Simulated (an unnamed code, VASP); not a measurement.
AlP: VASP beside the unnamed code

Contents of INCAR:

```
SYSTEM = AlP
ALGO = Normal
DIPOL = 0.5 0.5 0.367
EDIFF = 1E-6
ENCUT = 400
GGA = PE
GGA_COMPAT = .False.
IDIPOL = 3
ISIF = 2
ISMEAR = 0
IVDW = 12
LASPH = .True.
LCHARG = .True.
LDIPOL = .True.
LELF = .True.
LREAL = .False.
LVACPOTAV = .True.
LVHAR = .True.
LWAVE = .False.
NBANDS = 16
NELM = 120
NELMDL = -8
PREC = Accurate
SIGMA = 0.05
```

Contents of KPOINTS:

```
k-points
0
Gamma
  9 9 1
  0 0 0
```

Contents of POSCAR:

```
AlP
1.0
    3.9263056458      0.0000000000      0.0000000000
   -1.9631528229      3.4002804323      0.0000000000
    0.0000000000      0.0000000000     17.5175017991
Al P
2 2
Direct
    0.3333333333      0.6666666667      0.2573854966
    0.6666666667      0.8333333333      0.4776652456
    0.6666666667      0.3333333333      0.2568859448
    1.0000000000      0.5000000000      0.4771656938
```

Input for the unnamed code:

```yaml
crystal:
  lattice:
    - [3.9263056458, 0.0, 0.0]
    - [-1.9631528229, 3.4002804323, 0.0]
    - [0.0, 0.0, 17.5175017991]
  atoms:
    - { symbol: Al, position: [0.3333333333, 0.6666666667, 0.2573854966] }
    - { symbol: P, position: [0.6666666667, 0.3333333333, 0.2568859448] }
    - { symbol: Al, position: [0.6666666667, 0.8333333333, 0.4776652456] }
    - { symbol: P, position: [1.0, 0.5, 0.4771656938] }
basis:
  ecutwfc: 420
kpoints:
  mp_grid: { grid: [9, 9, 1] }
hamiltonian:
  xc: pbe
  pseudopotentials: { kind: paw, paw: { folder: soft_1 } }
  dispersion: d3bj
scf:
  occupations: { method: gaussian, width: 0.05 }
output:
  forces: true
  eigenvalues: true
  write_density: true
  write_potential: true
  elf: true
  volumetric_format: npy
efield:
  axis: 3
  dipole_correction: true
  ramp_width: 0.04
```

Alike in both runs: task single point; functional PBE; dispersion D3(BJ); k mesh 9 × 9 × 1; occupations gaussian, width 0.05 eV; no spin polarisation.

|  | VASP | unnamed code |
| --- | --- | --- |
| version | VASP 6.6.1 | unnamed code |
| potentials or method | VASP PAW PBE potentials, release 64 (Al, P), cutoff 400 eV | scalar-relativistic, plane waves, PAW |
| valence electrons in the cell | 16 | 16 |

|  | VASP | unnamed code | unnamed code less VASP |
| --- | --- | --- | --- |
| gap on the k mesh at the Fermi level (eV) | 1.75 | 1.75 | -0.001 |
| least direct gap on the mesh (eV) | 1.81 | 1.81 | 0.000 |
| rms of the force components (eV/Å) | 0.086 | 0.086 | +0.0002 |

Cost of the runs:

|  | VASP | unnamed code |
| --- | --- | --- |
| wall time | not given | 11 s |
| run on | 1 core | 1 thread |
| processor | Intel Xeon Platinum 8124M (Skylake/Cascade Lake) | Arm Neoverse V1 |
| launch command | `mpirun -np 1 vasp_std > vasp.out` | `dft run input.yaml --threads 1 --pin off --max-ram 3072MiB --backend cpu --events-out ev --progress --plain --runs-dir out` |

Each run was timed once on a shared host, so it is rough. A time includes anything else that the run computed. The unnamed code was a development build.
